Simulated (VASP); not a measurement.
# NaZr (F-43m) in VASP: a series of runs, part 2 of 2

VASP 6.6.1. Earlier steps stand in the parts before.

## (4) Single point, PBE

Input file INCAR:

```
SYSTEM = NaZr
  PREC = Accurate
  ENCUT = 500
  EDIFF = 1E-6
  ISMEAR = 0
  SIGMA = 0.1
  LREAL = .False.
  LASPH = .True.
  NELM = 120
  ALGO = Normal
  ISIF = 2
  LWAVE = .False.
  LCHARG = .False.
  GGA = PE
  NBANDS = 16
  GGA_COMPAT = .False.
```

Input file KPOINTS:

```
Automatic mesh
0
Gamma
  14 14 14
  0 0 0
```

Input file POSCAR:

```
NaZr
1.0
    0.0000000000      3.2912858345      3.2912858345
    3.2912858345      0.0000000000      3.2912858345
    3.2912858345      3.2912858345      0.0000000000
Na Zr
1 1
Direct
    0.0000000000      0.0000000000      0.0000000000
    0.2500000000      0.2500000000      0.2500000000
```

Potentials or basis: VASP PAW PBE potentials, release 64 (Na_pv, Zr_sv).

On the command line:

```sh
> cat potpaw_PBE.64/Na_pv/POTCAR potpaw_PBE.64/Zr_sv/POTCAR > POTCAR
> mpirun -np 1 vasp_std > vasp.out
```

OUTCAR:

```text
SYSTEM = NaZr
   PREC = Accurate
   ENCUT = 500
   EDIFF = 1E-6
   ISMEAR = 0
   LREAL = .False.
   LASPH = .True.
   NELM = 120
   ISIF = 2
   GGA = PE

 ion  position               nearest neighbor table
   1  0.000  0.000  0.000-   2 2.85   2 2.85   2 2.85   2 2.85
   2  0.250  0.250  0.250-   1 2.85   1 2.85   1 2.85   1 2.85

  LATTYP: Found a face centered cubic cell.
 ALAT       =     6.5825716690

  Lattice vectors:

 A1 = (   0.0000000000,   3.2912858345,   3.2912858345)
 A2 = (   3.2912858345,   0.0000000000,   3.2912858345)
 A3 = (   3.2912858345,   3.2912858345,   0.0000000000)

Analysis of symmetry for initial positions (statically):
=====================================================================
 Subroutine PRICEL returns:
 Original cell was already a primitive cell.

 Routine SETGRP: Setting up the symmetry group for a
 face centered cubic supercell.

 Subroutine GETGRP returns: Found 24 space group operations
 (whereof 24 operations were pure point group operations)
 out of a pool of 48 trial point group operations.

The static configuration has the point symmetry T_d .

Analysis of symmetry for dynamics (positions and initial velocities):
[... 163 lines left out ...]
 cond. band min:       2.2782688344   @ k =   0.4286   0.2143   0.0714
 fundamental gap:      0.0210022322
 Fermi energy:         2.2682476902

 k-point     1 :       0.0000    0.0000    0.0000
  band No.  band energies     occupation
      1     -47.7983      2.00000
      2     -25.7936      2.00000
      3     -25.7936      2.00000
      4     -25.7936      2.00000
      5     -21.9683      2.00000
      6     -21.9683      2.00000
[... 433 lines left out ...]
      3     -25.7975      2.00000
      4     -25.7960      2.00000
      5     -21.9707      2.00000
      6     -21.9655      2.00000
[... 8 lines left out ...]
     15       7.7731      0.00000
     16       8.4700      0.00000

 [... further k-points ...]

------------------------ aborting loop because EDIFF is reached ----------------------------------------

  FORCE on cell =-STRESS in cart. coord.  units (eV):
  Direction    XX          YY          ZZ          XY          YZ          ZX
  --------------------------------------------------------------------------------------
  -------------------------------------------------------------------------------------
  Total        0.0133054      0.0133054      0.0133054     -0.0000000      0.0000000      0.0000000
  in kB        0.2989599      0.2989599      0.2989599     -0.0000000      0.0000000      0.0000000
  external PRESSURE =       0.2989599 kB  Pullay stress =       0.0000000 kB

 VOLUME and BASIS-vectors are now :
 -----------------------------------------------------------------------------
  energy-cutoff  :      500.00
  volume of cell :       71.31
      direct lattice vectors                 reciprocal lattice vectors
     0.000000000  3.291285835  3.291285835    -0.151916310  0.151916310  0.151916310
     3.291285835  0.000000000  3.291285835     0.151916310 -0.151916310  0.151916310
     3.291285835  3.291285835  0.000000000     0.151916310  0.151916310 -0.151916310

 POSITION                                       TOTAL-FORCE (eV/Angst)
 -----------------------------------------------------------------------------------
      0.00000      0.00000      0.00000         0.000000      0.000000      0.000000
      1.64564      1.64564      1.64564        -0.000000     -0.000000     -0.000000
 -----------------------------------------------------------------------------------
    total drift:                               -0.000000     -0.000000     -0.000000

  FREE ENERGIE OF THE ION-ELECTRON SYSTEM (eV)
  ---------------------------------------------------
  free  energy   TOTEN  =        -4.9267490207 eV

  energy  without entropy=       -4.9012790002  energy(sigma->0) =       -4.91401401
```

OSZICAR:

```text
N       E                     dE             d eps       ncg     rms          rms(c)
DAV:   1     0.166173846794E+03    0.16617E+03   -0.94603E+03  3360   0.108E+03
DAV:   2     0.478138081085E+01   -0.16139E+03   -0.15765E+03  3888   0.337E+02
DAV:   3    -0.538102562210E+01   -0.10162E+02   -0.99848E+01  6096   0.710E+01
DAV:   4    -0.563729164619E+01   -0.25627E+00   -0.25544E+00  3632   0.937E+00
DAV:   5    -0.564934822992E+01   -0.12057E-01   -0.12046E-01  5016   0.148E+00    0.389E+00
DAV:   6    -0.493134476343E+01    0.71800E+00   -0.27714E+00  3984   0.880E+00    0.106E+00
DAV:   7    -0.492447737665E+01    0.68674E-02   -0.99573E-02  4448   0.162E+00    0.678E-01
DAV:   8    -0.492668100102E+01   -0.22036E-02   -0.14057E-02  4248   0.109E+00    0.111E-01
DAV:   9    -0.492675748890E+01   -0.76488E-04   -0.23302E-03  4552   0.301E-01    0.362E-02
DAV:  10    -0.492674722596E+01    0.10263E-04   -0.14847E-04  4104   0.786E-02    0.106E-02
DAV:  11    -0.492674946028E+01   -0.22343E-05   -0.12237E-05  3464   0.248E-02    0.397E-03
DAV:  12    -0.492674902065E+01    0.43963E-06   -0.62484E-07  1816   0.899E-03
   1 F= -.49267490E+01 E0= -.49140140E+01  d E =-.254700E-01
```

stdout:

```text
POSCAR found type information on POSCAR NaZr
 POSCAR found :  2 types and       2 ions
 scaLAPACK will be used
 LDA part: xc-table for (Slater+PW92), standard interpolation
 POSCAR, INCAR and KPOINTS ok, starting setup
 FFT: planning ... GRIDC
 FFT: planning ... GRID_SOFT
 FFT: planning ... GRID
 WAVECAR not read
 entering main loop
```

Wall time 78 s (1 thread of Intel Xeon 8481C, shared host); peak memory 0.27 GiB.

What came out:

```
Free energy            : -4.9267 eV
Pressure               : 0.0 GPa
Band gap on the k mesh : zero (an odd number of electrons rules out a gap without spin polarisation)
```

## (5) Overview

| task | cell | k mesh | gap on the mesh (eV) | pressure (GPa) |
| --- | --- | --- | --- | --- |
| single point | a = 4.655 Å, angles 60.0°, 2 atoms | 6 × 6 × 6 | none | 0.1 |
| relaxation of cell and atoms | relaxed from a = 3.879 Å, angles 60.0°, 2 atoms | 6 × 6 × 6 | none | -0.1 |
| single point | a = 4.655 Å, angles 60.0°, 2 atoms | 14 × 14 × 14 | none | 0.0 |

Alike in all rows: level PBE; potentials or basis VASP PAW PBE potentials, release 64 (Na_pv, Zr_sv); no spin polarisation; cutoff (eV) 500; smearing gaussian 0.1 eV.

Total energies depend on the potentials used, so only differences within one code and one set of settings carry meaning.

The gap in the log of VASP goes by the Fermi energy; the results here count the filled bands.